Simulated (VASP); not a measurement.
The system is BN.

```xyz
4
Lattice="2.5539 0.0000 0.0000 -1.2770 2.2118 0.0000 0.0000 0.0000 4.2269" Properties=species:S:1:pos:R:3 pbc="T T T"
B     1.2770    0.7373    4.2257
B     0.0000    1.4745    2.1123
N     1.2770    0.7373    2.6430
N     0.0000    1.4745    0.5295
```

```yaml
Program: VASP 6.6.1
Task: relaxation of cell and atoms
Functional: LDA
Potentials_or_basis: VASP PAW LDA potentials, release 64 (B, N)
Cutoff: 600 eV
k_mesh: 9 × 9 × 6
Occupations: gaussian, width 0.1 eV
Spin: no spin polarisation
```

At the start: pressure -13.1 GPa; volume 5.97 Å³/atom.

Problem. How do energy, volume and symmetry change on relaxing?

Solution. Over 3 steps the energy falls by 8.6 meV/atom and the volume is 5.77 Å³/atom (-3.4 %); space group P6_3mc (No. 186, to 0.1 Å) before and after.

Step by step:
```csv
step,energy change (eV),largest force (eV/Å),pressure (GPa),volume (Å³)
1,0.0000,0.0213,-13.15,23.88
2,0.0060,0.0870,15.91,22.22
3,-0.0344,0.0283,-0.12,23.07
```

Final structure:
```
B N
1.0
     2.52500    0.00000    0.00000
    -1.26250    2.18672    0.00000
     0.00000    0.00000    4.17740
B N
2 2
Direct
  0.66667 0.33333 0.99984
  0.33333 0.66667 0.49984
  0.66667 0.33333 0.62516
  0.33333 0.66667 0.12516
```

Caveat: the relaxation stopped at a loose force limit of 0.05 eV/Å, so its end isn't a converged minimum.

Time and hardware: the LDA cell relaxation behind this (4 atoms in its input) took 34 s (wall time) on one MPI rank of Intel Xeon 8481C. Command: `mpirun -np 1 vasp_std > vasp.out`. The host was shared with other jobs.
